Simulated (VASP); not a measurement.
# CsI (Fm-3m) in VASP: further runs

CsI is run at these levels: PBE; tasks: single point.

All numbers are computed with VASP 6.6.1; they aren't measurements. Logs are shortened: lines on timing, memory, paths and dates and some standing lists are left out, and cuts for length are marked.

## (1) The cell of the first run

It takes space group Fm-3m (No. 225, cubic). The conventional cell has a = 7.875 Å, b = 7.875 Å, c = 7.875 Å, α = 90.00°, β = 90.00°, γ = 90.00°. Within 5.2 Å of Cs (site symmetry m-3m) lie 6 I at 3.94 Å. Within 5.2 Å of I (site symmetry m-3m) lie 6 Cs at 3.94 Å.

## (2) Single point, PBE (61.04 Å³/atom)

INCAR

```
  PREC = Accurate
  ENCUT = 500
  EDIFF = 1E-6
  ISMEAR = -1
  SIGMA = 0.03
  LREAL = False
  LASPH = True
  NELM = 120
  ALGO = Normal
  ISIF = 2
  LWAVE = False
  LCHARG = False
  GGA = PE
  NBANDS = 15
  GGA_COMPAT = False
```

KPOINTS

```
Automatic mesh
0
Gamma
  6 6 6
```

POSCAR

```
CsI
1.0
    0.0000000000      3.9373561144      3.9373561144
    3.9373561144      0.0000000000      3.9373561144
    3.9373561144      3.9373561144      0.0000000000
Cs I
1 1
Direct
    0.0000000000      0.0000000000      0.0000000000
    0.5000000000      0.5000000000      0.5000000000
```

Potentials or basis: VASP PAW PBE potentials, release 64 (Cs_sv, I).

The run is started by

```console
$ cat potpaw_PBE.64/Cs_sv/POTCAR potpaw_PBE.64/I/POTCAR > POTCAR
$ mpirun -np 1 vasp_std > vasp.out
```

OUTCAR:

```text
PREC = Accurate
   ENCUT = 500
   EDIFF = 1E-6
   ISMEAR = -1
   LREAL = False
   LASPH = True
   NELM = 120
   ISIF = 2
   GGA = PE

 ion  position               nearest neighbor table
   1  0.000  0.000  0.000-
   2  0.500  0.500  0.500-

  LATTYP: Found a face centered cubic cell.
 ALAT       =     7.8747122288

  Lattice vectors:

 A1 = (   0.0000000000,   3.9373561144,   3.9373561144)
 A2 = (   3.9373561144,   0.0000000000,   3.9373561144)
 A3 = (   3.9373561144,   3.9373561144,   0.0000000000)

Analysis of symmetry for initial positions (statically):
=====================================================================
 Subroutine PRICEL returns:
 Original cell was already a primitive cell.

 Routine SETGRP: Setting up the symmetry group for a
 face centered cubic supercell.

 Subroutine GETGRP returns: Found 48 space group operations
 (whereof 48 operations were pure point group operations)
 out of a pool of 48 trial point group operations.

The static configuration has the point symmetry O_h .

Analysis of symmetry for dynamics (positions and initial velocities):
=====================================================================
 Subroutine PRICEL returns:
 Original cell was already a primitive cell.

 Routine SETGRP: Setting up the symmetry group for a
 face centered cubic supercell.

 Subroutine GETGRP returns: Found 48 space group operations
 (whereof 48 operations were pure point group operations)
 out of a pool of 48 trial point group operations.

The dynamic configuration has the point symmetry O_h .

 Subroutine INISYM returns: Found 48 space group operations
 (whereof 48 operations are pure point group operations),
 and found     1 'primitive' translations

----------------------------------------------------------------------------------------

                                     Primitive cell

  volume of cell :     122.0799

  direct lattice vectors                    reciprocal lattice vectors
     0.000000000  3.937356114  3.937356114    -0.126988767  0.126988767  0.126988767
     3.937356114  0.000000000  3.937356114     0.126988767 -0.126988767  0.126988767
     3.937356114  3.937356114  0.000000000     0.126988767  0.126988767 -0.126988767

  length of vectors
     5.568262417  5.568262417  5.568262417     0.219950997  0.219950997  0.219950997

  position of ions in fractional coordinates (direct lattice)
     0.000000000  0.000000000  0.000000000
     0.500000000  0.500000000  0.500000000

  ion indices of the primitive-cell ions
   primitive index   ion index
                 1           1
                 2           2

----------------------------------------------------------------------------------------

 KPOINTS: Automatic mesh

Automatic generation of k-mesh.
 Grid dimensions read from file:
 generate k-points for:    6    6    6

 Generating k-lattice:

  Cartesian coordinates                     Fractional coordinates (reciprocal lattice)
    -0.021164795  0.021164795  0.021164795     0.166666667  0.000000000  0.000000000
     0.021164795 -0.021164795  0.021164795     0.000000000  0.166666667  0.000000000
     0.021164795  0.021164795 -0.021164795     0.000000000  0.000000000  0.166666667

  Length of vectors
     0.036658500  0.036658500  0.036658500

  Shift w.r.t. Gamma in fractional coordinates (k-lattice)
     0.000000000  0.000000000  0.000000000

 Subroutine IBZKPT returns following result:
 ===========================================

 Found     16 irreducible k-points:

 Following reciprocal coordinates:
            Coordinates               Weight
  0.000000  0.000000  0.000000      1.000000
  0.166667  0.000000  0.000000      8.000000
  0.333333  0.000000  0.000000      8.000000
  0.500000  0.000000  0.000000      4.000000
  0.166667  0.166667  0.000000      6.000000
  0.333333  0.166667  0.000000     24.000000
[... 8 lines left out ...]
 -0.333333  0.333333  0.166667     24.000000
 -0.333333  0.500000  0.166667     12.000000
   k-points           NKPTS =     16   k-points in BZ     NKDIM =     16   number of bands    NBANDS=     15
   number of dos      NEDOS =    301   number of ions     NIONS =      2
   total plane-waves  NPLWV =  74088
   dimension x,y,z NGX =    42 NGY =   42 NGZ =   42
   dimension x,y,z NGXF=    84 NGYF=   84 NGZF=   84
   ions per type =               1   1
   NGX,Y,Z   is equivalent  to a cutoff of  12.54, 12.54, 12.54 a.u.
   NGXF,Y,Z  is equivalent  to a cutoff of  25.08, 25.08, 25.08 a.u.
 SYSTEM =  unknown system
   PREC   = accura    normal or accurate (medium, high low for compatibility)
   ISTART =      0    job   : 0-new  1-cont  2-samecut
   ICHARG =      2    charge: 1-file 2-atom 10-const
   ISPIN  =      1    spin polarized calculation?
   LNONCOLLINEAR =      F non collinear calculations
   LSORBIT =      F    spin-orbit coupling
   LASPH  =      T    aspherical Exc in radial PAW
   ENCUT  =  500.0 eV  36.75 Ry    6.06 a.u.  10.15 10.15 10.15*2*pi/ulx,y,z
   NELM   =    120;   NELMIN=  2; NELMDL= -5     # of ELM steps
   EDIFF  = 0.1E-05   stopping-criterion for ELM
   LREAL  =      F    real-space projection
   EDIFFG = 0.1E-04   stopping-criterion for IOM
   NSW    =      0    number of steps for IOM
   IBRION =     -1    ionic relax: 0-MD 1-quasi-New 2-CG
   NFREE  =      0    steps in history (QN), initial steepest desc. (CG)
   ISIF   =      2    stress and relaxation
   ISYM   =      2    0-nonsym 1-usesym 2-fastsym
   POTIM  = 0.5000    time-step for ionic-motion
   TEBEG  =    0.0;   TEEND  =   0.0 temperature during run
   PSTRESS=    0.0 pullay stress
   NELECT =      16.0000    total number of electrons
   NUPDOWN=      -1.0000    fix difference up-down
   EMIN   =  10.00;   EMAX   =-10.00  energy-range for DOS
   EFERMI =   0.00;   METHOD = LEGACY
   ISMEAR =    -1;   SIGMA  =   0.03  broadening in eV -4-tet -1-fermi 0-gaus
   EFERMI_NEDOS =   21; number of points for ismear=-14 and -15
   IALGO  =     38    algorithm
   IMIX   =      4    mixing-type and parameters
     AMIX     =   0.40;   BMIX     =  1.00
     AMIX_MAG =   1.60;   BMIX_MAG =  1.00
  volume/ion in A,a.u.               =      61.04       411.92
  Fermi-wavevector in a.u.,A,eV,Ry     =   0.831573  1.571444  9.408604  0.691513
  Thomas-Fermi vector in A             =   1.944482
   LORBIT       =      0    0 simple, 1 ext, 2 COOP (PROOUT), +10 PAW based schemes
   GGA     = PE    functional components
   LHFCALC =     F    Hartree Fock is set to
   AEXX    =    0.0000 exact exchange contribution
   IVDW    =     0    specifies the selected vdW correction
   LEPSILON=     F    determine dielectric tensor
   LRPA    =     F    only Hartree local field effects (RPA)
 non-spin polarized calculation
  energy-cutoff  :      500.00
  volume of cell :      122.08
 maximum number of plane-waves:      3138
 NGX is ok and might be reduce to    42
   NGX = 21   NGY = 21   NGZ = 21

 number of electron      16.0000000 magnetization

 Free energy of the ion-electron system (eV)
  ---------------------------------------------------
  ext. energy  EPLUGINS =         0.00000000
  ---------------------------------------------------
  free energy    TOTEN  =        -5.50755656 eV

  energy without entropy =       -5.50755656  energy(sigma->0) =       -5.50755656

 E-fermi :  -0.1456     XC(G=0):  -6.6317

 val. band max:       -0.8585019387   @ k =   0.0000   0.0000   0.0000
 cond. band min:       2.9864750338   @ k =   0.0000   0.0000   0.0000
 fundamental gap:      3.8449769725
 Fermi energy:        -0.1455791496

 k-point     1 :       0.0000    0.0000    0.0000
  band No.  band energies     occupation
      1     -20.8696      2.00000
      2     -11.0264      2.00000
      3      -7.6631      2.00000
      4      -7.6631      2.00000
      5      -7.6631      2.00000
      6      -0.8585      2.00000
      7      -0.8585      2.00000
      8      -0.8585      2.00000
      9       2.9865      0.00000
     10       4.8066      0.00000
     11       4.8066      0.00000
     12       4.8066      0.00000
     13       5.3409      0.00000
     14       5.3409      0.00000
     15       7.9355      0.00000

 k-point     2 :       0.1667    0.0000    0.0000
  band No.  band energies     occupation
      1     -20.8680      2.00000
      2     -11.0348      2.00000
      3      -7.6640      2.00000
      4      -7.6640      2.00000
      5      -7.6542      2.00000
      6      -1.0806      2.00000
      7      -0.9410      2.00000
      8      -0.9410      2.00000
      9       3.4958      0.00000
     10       4.7776      0.00000
     11       5.0557      0.00000
     12       5.0557      0.00000
     13       5.6935      0.00000
     14       5.6935      0.00000
     15       8.6280      0.00000

 k-point     3 :       0.3333    0.0000    0.0000
  band No.  band energies     occupation
      1     -20.8648      2.00000
      2     -11.0516      2.00000
      3      -7.6658      2.00000
      4      -7.6658      2.00000
      5      -7.6365      2.00000
      6      -1.4407      2.00000
      7      -1.0941      2.00000
      8      -1.0941      2.00000
      9       4.4980      0.00000
     10       5.0350      0.00000
     11       5.7484      0.00000
     12       5.7484      0.00000
     13       6.5925      0.00000
     14       6.5925      0.00000
     15       8.2442      0.00000

 k-point     4 :       0.5000    0.0000    0.0000
  band No.  band energies     occupation
      1     -20.8632      2.00000
      2     -11.0599      2.00000
      3      -7.6667      2.00000
      4      -7.6667      2.00000
      5      -7.6278      2.00000
      6      -1.5939      2.00000
      7      -1.1655      2.00000
      8      -1.1655      2.00000
      9       4.9559      0.00000
     10       5.4168      0.00000
     11       6.4302      0.00000
     12       6.4302      0.00000
     13       7.3112      0.00000
     14       7.3112      0.00000
     15       7.7899      0.00000
[... 163 lines left out ...]
 k-point    14 :       0.5000    0.3333    0.1667
  band No.  band energies     occupation
      1     -20.8628      2.00000
      2     -11.0308      2.00000
      3      -7.7252      2.00000
      4      -7.7051      2.00000
      5      -7.6581      2.00000
      6      -1.3608      2.00000
      7      -1.1177      2.00000
      8      -1.0049      2.00000
      9       4.3850      0.00000
     10       4.8540      0.00000
     11       6.0576      0.00000
     12       6.4681      0.00000
     13       6.6557      0.00000
     14       6.9724      0.00000
     15       7.6213      0.00000

 k-point    15 :      -0.3333    0.3333    0.1667
  band No.  band energies     occupation
      1     -20.8618      2.00000
      2     -11.0271      2.00000
      3      -7.7392      2.00000
      4      -7.7332      2.00000
      5      -7.6485      2.00000
      6      -1.3365      2.00000
      7      -1.1062      2.00000
      8      -1.0998      2.00000
      9       4.8658      0.00000
     10       4.9756      0.00000
     11       5.9984      0.00000
     12       6.0182      0.00000
     13       6.9733      0.00000
     14       7.6616      0.00000
     15       7.7558      0.00000

 k-point    16 :      -0.3333    0.5000    0.1667
  band No.  band energies     occupation
      1     -20.8614      2.00000
      2     -11.0113      2.00000
      3      -7.7838      2.00000
      4      -7.7414      2.00000
      5      -7.6663      2.00000
      6      -1.1836      2.00000
      7      -1.1204      2.00000
      8      -1.0247      2.00000
      9       4.2066      0.00000
     10       5.4756      0.00000
     11       5.5989      0.00000
     12       6.0931      0.00000
     13       6.8312      0.00000
     14       7.3866      0.00000
     15       8.1626      0.00000

------------------------ aborting loop because EDIFF is reached ----------------------------------------

  FORCE on cell =-STRESS in cart. coord.  units (eV):
  Direction    XX          YY          ZZ          XY          YZ          ZX
  --------------------------------------------------------------------------------------
  -------------------------------------------------------------------------------------
  Total       -0.0308776     -0.0308776     -0.0308776      0.0000000      0.0000000      0.0000000
  in kB       -0.4052384     -0.4052384     -0.4052384      0.0000000      0.0000000      0.0000000
  external PRESSURE =      -0.4052384 kB  Pullay stress =       0.0000000 kB

 VOLUME and BASIS-vectors are now :
 -----------------------------------------------------------------------------
  energy-cutoff  :      500.00
  volume of cell :      122.08
      direct lattice vectors                 reciprocal lattice vectors
     0.000000000  3.937356114  3.937356114    -0.126988767  0.126988767  0.126988767
     3.937356114  0.000000000  3.937356114     0.126988767 -0.126988767  0.126988767
     3.937356114  3.937356114  0.000000000     0.126988767  0.126988767 -0.126988767

 POSITION                                       TOTAL-FORCE (eV/Angst)
 -----------------------------------------------------------------------------------
      0.00000      0.00000      0.00000         0.000000      0.000000      0.000000
      3.93736      3.93736      3.93736        -0.000000     -0.000000     -0.000000
 -----------------------------------------------------------------------------------
    total drift:                               -0.000000     -0.000000     -0.000000

  FREE ENERGIE OF THE ION-ELECTRON SYSTEM (eV)
  ---------------------------------------------------
  free  energy   TOTEN  =        -5.5075565617 eV

  energy  without entropy=       -5.5075565617  energy(sigma->0) =       -5.50755656
```

Run time: 26 s. Hardware: 1 thread of AMD EPYC 7R43 (Zen 3), shared host; peak memory 0.23 GiB.

What came out:

* Free energy: -5.5076 eV
* Pressure: 0.0 GPa
* Band gap on the k mesh: 3.85 eV

Levels at points of the mesh, in eV from the valence-band top:
```tsv
k point	band 6	band 7	band 8	band 9	band 10	band 11
(0.00, 0.00, 0.00)	0.00	0.00	0.00	3.84	5.67	5.67
(0.50, 0.00, 0.00)	-0.74	-0.31	-0.31	5.81	6.28	7.29
(0.50, 0.50, 0.00)	-0.29	-0.10	-0.10	4.51	5.79	6.94
```

Caveat: spin-orbit coupling is left out, which moves the levels of the heavy elements.

(Part 1 of 2 ends here.)
